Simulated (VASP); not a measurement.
# Ag (Pm-3m) in VASP: a series of runs, part 2 of 2

VASP 6.6.1. Earlier steps stand in the parts before.

## 4. Single point, PBE (volume scaled by 0.97)

The input, INCAR:

```
  PREC = Accurate
  ENCUT = 520
  EDIFF = 1E-6
  ISMEAR = -1
  SIGMA = 0.05
  LREAL = F
  LASPH = T
  NELM = 100
  ALGO = Normal
  ISIF = 2
  LWAVE = F
  LCHARG = T
  GGA = PE
  LELF = T
  LVHAR = T
  NBANDS = 12
```

The input, KPOINTS:

```
Automatic mesh
0
Gamma
  12 12 12
```

The input, POSCAR:

```
Ag
1.0
    2.7236600968      0.0000000000      0.0000000000
    0.0000000000      2.7236600968      0.0000000000
    0.0000000000      0.0000000000      2.7236600968
Ag
1
Direct
    0.0000000000      0.0000000000      0.0000000000
```

Potentials or basis: VASP PAW PBE potentials, release 64 (Ag).

Run with:

```console
$ cat potpaw_PBE.64/Ag/POTCAR > POTCAR
$ mpirun -np 1 vasp_std > vasp.out
```

OUTCAR:

```text
PREC = Accurate
   ENCUT = 520
   EDIFF = 1E-6
   ISMEAR = -1
   LREAL = F
   LASPH = T
   NELM = 100
   ISIF = 2
   GGA = PE

 ion  position               nearest neighbor table
   1  0.000  0.000  0.000-

  LATTYP: Found a simple cubic cell.
 ALAT       =     2.7236600968

  Lattice vectors:

 A1 = (   2.7236600968,   0.0000000000,   0.0000000000)
 A2 = (   0.0000000000,   2.7236600968,   0.0000000000)
 A3 = (   0.0000000000,   0.0000000000,   2.7236600968)

[... 535 lines left out ...]
     11      28.2803      0.00000
     12      28.8876      0.00000

 [... further k-points ...]

------------------------ aborting loop because EDIFF is reached ----------------------------------------

  FORCE on cell =-STRESS in cart. coord.  units (eV):
  Direction    XX          YY          ZZ          XY          YZ          ZX
  --------------------------------------------------------------------------------------
  -------------------------------------------------------------------------------------
  Total        0.2619166      0.2619166      0.2619166     -0.0000000      0.0000000     -0.0000000
  in kB       20.7689679     20.7689679     20.7689679     -0.0000000      0.0000000     -0.0000000
  external PRESSURE =      20.7689679 kB  Pullay stress =       0.0000000 kB

 VOLUME and BASIS-vectors are now :
 -----------------------------------------------------------------------------
  energy-cutoff  :      520.00
  volume of cell :       20.20
      direct lattice vectors                 reciprocal lattice vectors
     2.723660097  0.000000000  0.000000000     0.367153009  0.000000000  0.000000000
     0.000000000  2.723660097  0.000000000     0.000000000  0.367153009  0.000000000
     0.000000000  0.000000000  2.723660097     0.000000000  0.000000000  0.367153009

 POSITION                                       TOTAL-FORCE (eV/Angst)
 -----------------------------------------------------------------------------------
      0.00000      0.00000      0.00000         0.000000      0.000000      0.000000
 -----------------------------------------------------------------------------------
    total drift:                                0.000000      0.000000      0.000000

  FREE ENERGIE OF THE ION-ELECTRON SYSTEM (eV)
  ---------------------------------------------------
  free  energy   TOTEN  =        -2.3823328921 eV

  energy  without entropy=       -2.3790809323  energy(sigma->0) =       -2.38070691
```

OSZICAR:

```text
N       E                     dE             d eps       ncg     rms          rms(c)
DAV:   1     0.528031076254E+02    0.52803E+02   -0.53974E+03  2032   0.808E+02
DAV:   2    -0.171239482250E+01   -0.54516E+02   -0.51681E+02  2324   0.187E+02
DAV:   3    -0.258190345959E+01   -0.86951E+00   -0.86889E+00  2336   0.256E+01
DAV:   4    -0.258496197333E+01   -0.30585E-02   -0.30584E-02  2264   0.156E+00
DAV:   5    -0.258499172986E+01   -0.29757E-04   -0.29756E-04  2392   0.143E-01    0.407E+00
DAV:   6    -0.239089847303E+01    0.19409E+00   -0.78912E-01  2184   0.778E+00    0.276E+00
DAV:   7    -0.238479926062E+01    0.60992E-02   -0.61083E-03  2256   0.738E-01    0.158E+00
DAV:   8    -0.238231616058E+01    0.24831E-02   -0.87901E-04  2224   0.222E-01    0.578E-02
DAV:   9    -0.238232690586E+01   -0.10745E-04   -0.11222E-05  2268   0.244E-02    0.137E-02
DAV:  10    -0.238233322841E+01   -0.63226E-05   -0.52118E-06  2268   0.200E-02    0.319E-03
DAV:  11    -0.238233289213E+01    0.33628E-06   -0.12198E-07  1212   0.295E-03
   1 F= -.23823329E+01 E0= -.23807069E+01  d E =-.325196E-02
```

stdout:

```text
POSCAR found type information on POSCAR Ag
 POSCAR found :  1 types and       1 ions
 scaLAPACK will be used
 LDA part: xc-table for (Slater+PW92), standard interpolation
 POSCAR, INCAR and KPOINTS ok, starting setup
 FFT: planning ... GRIDC
 FFT: planning ... GRID_SOFT
 FFT: planning ... GRID
 WAVECAR not read
 entering main loop
```

Wall time 9.1 s (1 thread of Intel Xeon 6975P-C (Granite Rapids), shared host); peak memory 0.13 GiB.

What came out:

```yaml
Free_energy: -2.3823 eV
Pressure: 2.1 GPa
```

Caveat: the cell differs from its parent crystal (volume scaled by 0.97).

## 5. Single point, PBE

This run uses another cell than the first one, of 20.83 Å³/atom, 0.980 times its volume.

The input, INCAR:

```
SYSTEM = Ag
  ALGO = Normal
  EDIFF = 1E-6
  ENCUT = 520
  GGA = PE
  ISIF = 2
  ISMEAR = -1
  LASPH = .TRUE.
  LCHARG = .FALSE.
  LREAL = .FALSE.
  LWAVE = .FALSE.
  NBANDS = 12
  NELM = 100
  PREC = Accurate
  SIGMA = 0.05
```

The input, KPOINTS:

```
k-points
0
G
  12 12 12
  0 0 0
```

The input, POSCAR:

```
Ag
1.0
    2.7514544664      0.0000000000      0.0000000000
    0.0000000000      2.7514544664      0.0000000000
    0.0000000000      0.0000000000      2.7514544664
Ag
1
Direct
    0.0000000000      0.0000000000      0.0000000000
```

Potentials or basis: VASP PAW PBE potentials, release 64 (Ag).

Run with:

```console
$ cat potpaw_PBE.64/Ag/POTCAR > POTCAR
$ mpirun -np 1 vasp_std > vasp.out
```

OUTCAR:

```text
SYSTEM = Ag
   EDIFF = 1E-6
   ENCUT = 520
   GGA = PE
   ISIF = 2
   ISMEAR = -1
   LASPH = .TRUE.
   LREAL = .FALSE.
   NELM = 100
   PREC = Accurate

 ion  position               nearest neighbor table
   1  0.000  0.000  0.000-

  LATTYP: Found a simple cubic cell.
 ALAT       =     2.7514544664

  Lattice vectors:

 A1 = (   2.7514544664,   0.0000000000,   0.0000000000)
 A2 = (   0.0000000000,   2.7514544664,   0.0000000000)
 A3 = (   0.0000000000,   0.0000000000,   2.7514544664)

[... 535 lines left out ...]
     11      27.5452      0.00000
     12      28.2455      0.00000

 [... further k-points ...]

------------------------ aborting loop because EDIFF is reached ----------------------------------------

  FORCE on cell =-STRESS in cart. coord.  units (eV):
  Direction    XX          YY          ZZ          XY          YZ          ZX
  --------------------------------------------------------------------------------------
  -------------------------------------------------------------------------------------
  Total       -0.0146247     -0.0146247     -0.0146247     -0.0000000      0.0000000     -0.0000000
  in kB       -1.1248895     -1.1248895     -1.1248895     -0.0000000      0.0000000     -0.0000000
  external PRESSURE =      -1.1248895 kB  Pullay stress =       0.0000000 kB

 VOLUME and BASIS-vectors are now :
 -----------------------------------------------------------------------------
  energy-cutoff  :      520.00
  volume of cell :       20.83
      direct lattice vectors                 reciprocal lattice vectors
     2.751454466  0.000000000  0.000000000     0.363444139  0.000000000  0.000000000
     0.000000000  2.751454466  0.000000000     0.000000000  0.363444139  0.000000000
     0.000000000  0.000000000  2.751454466     0.000000000  0.000000000  0.363444139

 POSITION                                       TOTAL-FORCE (eV/Angst)
 -----------------------------------------------------------------------------------
      0.00000      0.00000      0.00000         0.000000      0.000000      0.000000
 -----------------------------------------------------------------------------------
    total drift:                               -0.000000      0.000000      0.000000

  FREE ENERGIE OF THE ION-ELECTRON SYSTEM (eV)
  ---------------------------------------------------
  free  energy   TOTEN  =        -2.3863150373 eV

  energy  without entropy=       -2.3830608894  energy(sigma->0) =       -2.38468796
```

stdout:

```text
POSCAR found type information on POSCAR Ag
 POSCAR found :  1 types and       1 ions
 scaLAPACK will be used
 LDA part: xc-table for (Slater+PW92), standard interpolation
 POSCAR, INCAR and KPOINTS ok, starting setup
 FFT: planning ... GRIDC
 FFT: planning ... GRID_SOFT
 FFT: planning ... GRID
 WAVECAR not read
 entering main loop
```

Run time: 8 s. Hardware: 1 thread of Intel Xeon 6975P-C (Granite Rapids), shared host; peak memory 0.13 GiB.

Results:

* Free energy: -2.3863 eV
* Pressure: -0.1 GPa

Levels at points of the mesh, in eV from the Fermi level:
```csv
k point,band 2,band 3,band 4,band 5,band 6,band 7,band 8,band 9
"(0.00, 0.00, 0.00)",-5.68,-5.68,-2.79,-2.79,-2.79,13.90,13.90,13.90
"(0.50, 0.00, 0.00)",-5.09,-3.73,-3.73,-2.71,-0.47,1.63,16.98,18.78
"(0.50, 0.50, 0.00)",-4.92,-3.56,-3.56,-2.04,3.85,3.85,7.32,9.45
"(0.50, 0.50, 0.50)",-5.14,-5.14,-1.99,-1.99,8.42,8.42,8.42,10.19
```

## 6. Single point, PBE

This run uses another cell than the first one, of 20.83 Å³/atom, 0.980 times its volume.

The input, INCAR:

```
PREC = Accurate
ENCUT = 520
EDIFF = 1E-7
ISMEAR = -1
SIGMA = 0.05
LREAL = False
LASPH = True
NELM = 100
ALGO = Normal
ISIF = 2
LWAVE = False
LCHARG = True
GGA = PE
LELF = True
LVHAR = True
NBANDS = 12
```

The input, KPOINTS:

```
Automatic mesh
0
Gamma
  12 12 12
```

POSCAR is that of step 5.

Potentials or basis: VASP PAW PBE potentials, release 64 (Ag).

Run with:

```console
$ cat potpaw_PBE.64/Ag/POTCAR > POTCAR
$ mpirun -np 1 vasp_std > vasp.out
```

OUTCAR:

```text
PREC = Accurate
   ENCUT = 520
   EDIFF = 1E-7
   ISMEAR = -1
   LREAL = False
   LASPH = True
   NELM = 100
   ISIF = 2
   GGA = PE

 ion  position               nearest neighbor table
   1  0.000  0.000  0.000-

  LATTYP: Found a simple cubic cell.
 ALAT       =     2.7514544664

  Lattice vectors:

 A1 = (   2.7514544664,   0.0000000000,   0.0000000000)
 A2 = (   0.0000000000,   2.7514544664,   0.0000000000)
 A3 = (   0.0000000000,   0.0000000000,   2.7514544664)

Analysis of symmetry for initial positions (statically):
=====================================================================
 Subroutine PRICEL returns:
 Original cell was already a primitive cell.

 Routine SETGRP: Setting up the symmetry group for a
 simple cubic supercell.

 Subroutine GETGRP returns: Found 48 space group operations
 (whereof 48 operations were pure point group operations)
 out of a pool of 48 trial point group operations.

The static configuration has the point symmetry O_h .

Analysis of symmetry for dynamics (positions and initial velocities):
=====================================================================
 Subroutine PRICEL returns:
 Original cell was already a primitive cell.

 Routine SETGRP: Setting up the symmetry group for a
 simple cubic supercell.

 Subroutine GETGRP returns: Found 48 space group operations
 (whereof 48 operations were pure point group operations)
 out of a pool of 48 trial point group operations.

The dynamic configuration has the point symmetry O_h .

 Subroutine INISYM returns: Found 48 space group operations
 (whereof 48 operations are pure point group operations),
 and found     1 'primitive' translations

----------------------------------------------------------------------------------------

                                     Primitive cell

  volume of cell :      20.8299

  direct lattice vectors                    reciprocal lattice vectors
     2.751454466  0.000000000  0.000000000     0.363444139  0.000000000  0.000000000
     0.000000000  2.751454466  0.000000000     0.000000000  0.363444139  0.000000000
     0.000000000  0.000000000  2.751454466     0.000000000  0.000000000  0.363444139

  length of vectors
     2.751454466  2.751454466  2.751454466     0.363444139  0.363444139  0.363444139

  position of ions in fractional coordinates (direct lattice)
     0.000000000  0.000000000  0.000000000

  ion indices of the primitive-cell ions
   primitive index   ion index
                 1           1

----------------------------------------------------------------------------------------

 KPOINTS: Automatic mesh

Automatic generation of k-mesh.
 Grid dimensions read from file:
 generate k-points for:   12   12   12

 Generating k-lattice:

  Cartesian coordinates                     Fractional coordinates (reciprocal lattice)
     0.030287012  0.000000000  0.000000000     0.083333333  0.000000000  0.000000000
     0.000000000  0.030287012  0.000000000     0.000000000  0.083333333  0.000000000
     0.000000000  0.000000000  0.030287012     0.000000000  0.000000000  0.083333333

  Length of vectors
     0.030287012  0.030287012  0.030287012

  Shift w.r.t. Gamma in fractional coordinates (k-lattice)
     0.000000000  0.000000000  0.000000000

 Subroutine IBZKPT returns following result:
 ===========================================

 Found     84 irreducible k-points:

 Following reciprocal coordinates:
            Coordinates               Weight
  0.000000  0.000000  0.000000      1.000000
  0.083333  0.000000  0.000000      6.000000
  0.166667  0.000000  0.000000      6.000000
  0.250000  0.000000  0.000000      6.000000
  0.333333  0.000000  0.000000      6.000000
  0.416667  0.000000  0.000000      6.000000
[... 16 lines left out ...]
  0.333333  0.333333  0.000000     12.000000
  0.416667  0.333333  0.000000     24.000000
 [... further k-points ...]
   k-points           NKPTS =     84   k-points in BZ     NKDIM =     84   number of bands    NBANDS=     12
   number of dos      NEDOS =    301   number of ions     NIONS =      1
   total plane-waves  NPLWV =   8000
   dimension x,y,z NGX =    20 NGY =   20 NGZ =   20
   dimension x,y,z NGXF=    40 NGYF=   40 NGZF=   40
   ions per type =               1
   NGX,Y,Z   is equivalent  to a cutoff of  12.08, 12.08, 12.08 a.u.
   NGXF,Y,Z  is equivalent  to a cutoff of  24.17, 24.17, 24.17 a.u.
 SYSTEM =  unknown system
   PREC   = accura    normal or accurate (medium, high low for compatibility)
   ISTART =      0    job   : 0-new  1-cont  2-samecut
   ICHARG =      2    charge: 1-file 2-atom 10-const
   ISPIN  =      1    spin polarized calculation?
   LNONCOLLINEAR =      F non collinear calculations
   LSORBIT =      F    spin-orbit coupling
   LASPH  =      T    aspherical Exc in radial PAW
   ENCUT  =  520.0 eV  38.22 Ry    6.18 a.u.   5.12  5.12  5.12*2*pi/ulx,y,z
   NELM   =    100;   NELMIN=  2; NELMDL= -5     # of ELM steps
   EDIFF  = 0.1E-06   stopping-criterion for ELM
   LREAL  =      F    real-space projection
   EDIFFG = 0.1E-05   stopping-criterion for IOM
   NSW    =      0    number of steps for IOM
   IBRION =     -1    ionic relax: 0-MD 1-quasi-New 2-CG
   NFREE  =      0    steps in history (QN), initial steepest desc. (CG)
   ISIF   =      2    stress and relaxation
   ISYM   =      2    0-nonsym 1-usesym 2-fastsym
   POTIM  = 0.5000    time-step for ionic-motion
   TEBEG  =    0.0;   TEEND  =   0.0 temperature during run
   PSTRESS=    0.0 pullay stress
   NELECT =      11.0000    total number of electrons
   NUPDOWN=      -1.0000    fix difference up-down
   EMIN   =  10.00;   EMAX   =-10.00  energy-range for DOS
   EFERMI =   0.00;   METHOD = LEGACY
   ISMEAR =    -1;   SIGMA  =   0.05  broadening in eV -4-tet -1-fermi 0-gaus
   EFERMI_NEDOS =   21; number of points for ismear=-14 and -15
   IALGO  =     38    algorithm
   IMIX   =      4    mixing-type and parameters
     AMIX     =   0.40;   BMIX     =  1.00
     AMIX_MAG =   1.60;   BMIX_MAG =  1.00
  volume/ion in A,a.u.               =      20.83       140.57
  Fermi-wavevector in a.u.,A,eV,Ry     =   1.323255  2.500589 23.823837  1.751003
  Thomas-Fermi vector in A             =   2.452876
   LORBIT       =      0    0 simple, 1 ext, 2 COOP (PROOUT), +10 PAW based schemes
   GGA     = PE    functional components
[... 5 lines left out ...]
 non-spin polarized calculation
  energy-cutoff  :      520.00
  volume of cell :       20.83
 maximum number of plane-waves:       587
   NGX = 11   NGY = 11   NGZ = 11

 number of electron      11.0000012 magnetization

 Free energy of the ion-electron system (eV)
  ---------------------------------------------------
  ext. energy  EPLUGINS =         0.00000000
  ---------------------------------------------------
  free energy    TOTEN  =        -2.38631500 eV

  energy without entropy =       -2.38306086  energy(sigma->0) =       -2.38468793

 E-fermi :   5.8875     XC(G=0): -10.9636

 val. band max:        5.8109000984   @ k =   0.4167   0.2500   0.0000
 cond. band min:       5.9555393073   @ k =   0.3333   0.3333   0.1667
 fundamental gap:      0.1446392089
 Fermi energy:         5.8874544025

 k-point     1 :       0.0000    0.0000    0.0000
  band No.  band energies     occupation
      1      -0.4503      2.00000
      2       0.2089      2.00000
      3       0.2089      2.00000
      4       3.0960      2.00000
      5       3.0960      2.00000
      6       3.0960      2.00000
      7      19.7904      0.00000
      8      19.7904      0.00000
      9      19.7904      0.00000
     10      24.8377      0.00000
     11      24.8377      0.00000
     12      25.2453      0.00000

 k-point     2 :       0.0833    0.0000    0.0000
  band No.  band energies     occupation
      1      -0.3021      2.00000
      2       0.2278      2.00000
      3       0.3141      2.00000
      4       3.0273      2.00000
      5       3.0273      2.00000
      6       3.1017      2.00000
      7      18.3582      0.00000
      8      20.0215      0.00000
      9      20.0215      0.00000
     10      24.7071      0.00000
     11      25.0535      0.00000
     12      26.6736      0.00000
[... 316 lines left out ...]
 k-point    24 :       0.4167    0.3333    0.0000
  band No.  band energies     occupation
      1       0.6600      2.00000
      2       0.8417      2.00000
      3       2.3393      2.00000
      4       2.5195      2.00000
      5       2.8419      2.00000
      6       6.6870      0.00000
      7      10.4157      0.00000
      8      15.2914      0.00000
      9      18.5085      0.00000
     10      25.7929      0.00000
     11      27.5452      0.00000
     12      28.2455      0.00000

 [... further k-points ...]

------------------------ aborting loop because EDIFF is reached ----------------------------------------

  FORCE on cell =-STRESS in cart. coord.  units (eV):
  Direction    XX          YY          ZZ          XY          YZ          ZX
  --------------------------------------------------------------------------------------
  -------------------------------------------------------------------------------------
  Total       -0.0140401     -0.0140401     -0.0140401      0.0000000     -0.0000000      0.0000000
  in kB       -1.0799250     -1.0799250     -1.0799250      0.0000000     -0.0000000      0.0000000
  external PRESSURE =      -1.0799250 kB  Pullay stress =       0.0000000 kB

 VOLUME and BASIS-vectors are now :
 -----------------------------------------------------------------------------
  energy-cutoff  :      520.00
  volume of cell :       20.83
      direct lattice vectors                 reciprocal lattice vectors
     2.751454466  0.000000000  0.000000000     0.363444139  0.000000000  0.000000000
     0.000000000  2.751454466  0.000000000     0.000000000  0.363444139  0.000000000
     0.000000000  0.000000000  2.751454466     0.000000000  0.000000000  0.363444139

 POSITION                                       TOTAL-FORCE (eV/Angst)
 -----------------------------------------------------------------------------------
      0.00000      0.00000      0.00000         0.000000      0.000000      0.000000
 -----------------------------------------------------------------------------------
    total drift:                                0.000000      0.000000      0.000000

  FREE ENERGIE OF THE ION-ELECTRON SYSTEM (eV)
  ---------------------------------------------------
  free  energy   TOTEN  =        -2.3863149978 eV

  energy  without entropy=       -2.3830608648  energy(sigma->0) =       -2.38468793
```

OSZICAR:

```text
N       E                     dE             d eps       ncg     rms          rms(c)
DAV:   1     0.527281179418E+02    0.52728E+02   -0.53701E+03  2032   0.804E+02
DAV:   2    -0.173805461035E+01   -0.54466E+02   -0.51478E+02  2300   0.187E+02
DAV:   3    -0.257784915219E+01   -0.83979E+00   -0.83939E+00  2396   0.250E+01
DAV:   4    -0.258079024210E+01   -0.29411E-02   -0.29410E-02  2244   0.154E+00
DAV:   5    -0.258081961570E+01   -0.29374E-04   -0.29373E-04  2436   0.143E-01    0.378E+00
DAV:   6    -0.239380652350E+01    0.18701E+00   -0.77757E-01  2204   0.769E+00    0.259E+00
DAV:   7    -0.238854436694E+01    0.52622E-02   -0.51664E-03  2220   0.689E-01    0.150E+00
DAV:   8    -0.238629739018E+01    0.22470E-02   -0.85979E-04  2232   0.222E-01    0.516E-02
DAV:   9    -0.238630909056E+01   -0.11700E-04   -0.11605E-05  2288   0.252E-02    0.134E-02
DAV:  10    -0.238631529611E+01   -0.62056E-05   -0.52945E-06  2288   0.201E-02    0.236E-03
DAV:  11    -0.238631503771E+01    0.25841E-06   -0.12735E-07  1684   0.299E-03    0.643E-04
DAV:  12    -0.238631499781E+01    0.39900E-07   -0.13034E-08  1204   0.867E-04
   1 F= -.23863150E+01 E0= -.23846879E+01  d E =-.325413E-02
```

Wall time 7.9 s (1 thread of Intel Xeon 6975P-C (Granite Rapids), shared host); peak memory 0.13 GiB.

What came out:

- Free energy: -2.3863 eV
- Pressure: -0.1 GPa

## 7. The runs side by side

```tsv
task	cell	cutoff (eV)	gap on the mesh (eV)	pressure (GPa)
relaxation of cell and atoms	relaxed from a = 2.770 Å, 1 atom	600	none	0.0
single point	a = 2.696 Å, 1 atom	520	none	4.7
single point	a = 2.724 Å, 1 atom	520	none	2.1
single point	a = 2.751 Å, 1 atom	520	none	-0.1
```

Alike in all rows: level PBE; potentials or basis VASP PAW PBE potentials, release 64 (Ag); no spin polarisation; k mesh 12 × 12 × 12; smearing fermi-dirac 0.05 eV.

Absolute energies hang on the potentials; compare differences alone.
